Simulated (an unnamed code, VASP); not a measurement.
# Two plane-wave programs on NbWS4

```xyz
6
Lattice="5.6883 0.0000 0.0542 0.0000 3.2763 0.0000 -1.9743 0.0000 6.7775" Properties=species:S:1:pos:R:3 pbc="T T T"
Nb    3.6879    0.0000    6.8312
W     2.8681    1.6382    0.0273
S     2.7511    1.6382    5.2531
S     4.6956    1.6382    1.6146
S    -0.0309    0.0000    5.2598
S     1.9140    0.0000    1.5544
```

Alike in both runs: functional PBE; k mesh 6 × 10 × 6; occupations gaussian, width 0.1 eV; no spin polarisation.

The unnamed code relaxed the structure, and its values are those at the end. VASP's run is a single point on that final structure, the one shown.

|  | VASP | unnamed code |
| --- | --- | --- |
| version | VASP 6.6.1 | unnamed code |
| potentials or method | VASP PAW PBE potentials, release 64 (Nb_sv, W_sv, S) | scalar-relativistic, plane waves, PAW |
| plane-wave cutoff (eV) | 520 | 420 |
| valence electrons in the cell | 51 | 51 |

```csv
,VASP,unnamed code,unnamed code less VASP
gap on the k mesh at the Fermi level (eV),none,none,-
pressure (GPa),-0.2,0.0,+0.18
rms of the force components (eV/Å),0.010,0.000,-0.0103
```

A gap of «none» marks a metal or a gap that the smearing closes.

Neither program's run includes spin-orbit coupling.

Cost of the runs:

- unnamed code: 261 s of wall time on 3 threads of an Intel Xeon at 2.5 GHz (Skylake/Cascade Lake), started by `dft run input.yaml --threads 3 --pin off --max-ram 7680MiB --backend cpu --events-out ev --progress --plain --runs-dir out`.

Each time is that of a single run on a host shared with other jobs, which can slow it. The unnamed code's time covers its whole relaxation, of 10 steps. The unnamed code was a development build.
